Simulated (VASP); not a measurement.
Runs of VASP 6.6.1 on PbS. The structure is that of space group Fm-3m (No. 225), or close to it. The cells are those of the table. 

| task | cell | k mesh | smearing | gap on the mesh (eV) | pressure (GPa) |
| --- | --- | --- | --- | --- | --- |
| single point | a = 4.266 Å, angles 60.0°, 2 atoms | 8 × 8 × 8 | gaussian 0.02 eV | (b) | -1.6 |
| single point | a = 4.194 Å, angles 60.0°, 2 atoms | 6 × 6 × 6 | gaussian 0.1 eV | 0.62 | 1.3 |
| relaxation of cell and atoms | relaxed from a = 4.194 Å, angles 60.0°, 2 atoms | 8 × 8 × 8 | gaussian 0.02 eV | 0.70 | 0.0 |
| single point | a = 4.094 Å, angles 60.0°, 2 atoms | 8 × 8 × 8 | gaussian 0.02 eV | (a) | 6.7 |

Alike in all rows: level r2SCAN; potentials or basis VASP PAW PBE potentials, release 64 (Pb_d, S); no spin polarisation; cutoff (eV) 550.

Problem. Fill in the values left out.

Solution. (a) 0.31; (b) 0.80.

Caveats: the PAW data sets were made with another functional, which shifts forces and pressure a little; spin-orbit coupling is left out, which moves the levels of the heavy elements; the cell stands under pressure (at least some runs).

A k mesh can miss the band edges, and the runs leave out spin-orbit coupling on Pb.

Wall times with 2 atoms in the input: r2SCAN single point (3 runs), 50 s to 2.3 min each; r2SCAN cell relaxation, 3 min. They ran on one MPI rank of Intel Xeon (Emerald Rapids) or Intel Xeon 8481C. Launch command: `mpirun -np 1 vasp_std > vasp.out`. The times give a sense of scale, and aren't a controlled comparison. The hosts were shared with other jobs, which can slow a run.
